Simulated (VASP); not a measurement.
**Zn12H2O: single point with PBE+D3(BJ)**

The system is Zn12H2O, a slab with vacuum.

```
Zn O H
1.0
     5.32000    0.00000    0.00000
     2.66000    4.60726    0.00000
     0.00000    0.00000   17.93696
Zn O H
12 1 2
Direct
  0.00000 0.00000 0.05575
  0.50000 0.00000 0.05575
  0.00000 0.50000 0.05575
  0.50000 0.50000 0.05575
  0.82554 0.33556 0.18687
  0.33783 0.33111 0.19043
  0.82541 0.83946 0.18675
  0.33726 0.83150 0.18684
  0.00482 0.99819 0.30939
  0.50384 0.99865 0.34015
  0.99547 0.50274 0.30860
  0.50244 0.49899 0.33812
  0.52582 0.73558 0.42517
  0.51316 0.24555 0.39596
  0.34942 0.82281 0.45513
```

```yaml
Program: VASP 6.6.1
Task: single point
Functional: PBE
Dispersion: D3(BJ)
Potentials_or_basis: VASP PAW PBE potentials, release 64 (Zn, O, H)
Cutoff: 520 eV
k_mesh: 5 × 5 × 1
Occupations: gaussian, width 0.05 eV
Spin: no spin polarisation
```

```
Largest force              : 0.130 eV/Å
Band gap on the k mesh     : zero (bands 76 and 77 overlap by 1.17 eV)
Dispersion energy per atom : -0.250 eV
```

Forces in eV/Å, atoms in the order of the input:
```
Zn  -0.018  0.012  0.028
Zn   0.028  0.098 -0.057
Zn   0.065 -0.038  0.028
Zn  -0.069 -0.073 -0.051
Zn   0.000 -0.001 -0.004
Zn  -0.001  0.002  0.001
Zn   0.001 -0.002 -0.001
Zn   0.000  0.000  0.007
Zn  -0.003  0.002  0.013
Zn   0.001  0.019 -0.062
Zn   0.001 -0.002  0.019
Zn  -0.003 -0.010 -0.027
O    0.076 -0.052 -0.010
H    0.006 -0.003  0.030
H   -0.086  0.048  0.085
```

Levels at points of the mesh, in eV from the Fermi level:
| k point | band 74 | band 75 | band 76 | band 77 | band 78 | band 79 |
| --- | --- | --- | --- | --- | --- | --- |
| (0.00, 0.00, 0.00) | -1.73 | -1.35 | -1.15 | -0.77 | 0.16 | 0.58 |

Run time: 3.9 min on 1 × NVIDIA H100 80GB with 1 thread of AMD EPYC 7R13 Processor (Zen 3), on a shared host, peak memory 1.6 GiB.

Caveat: there is no dipole correction, which matters where the two faces differ.
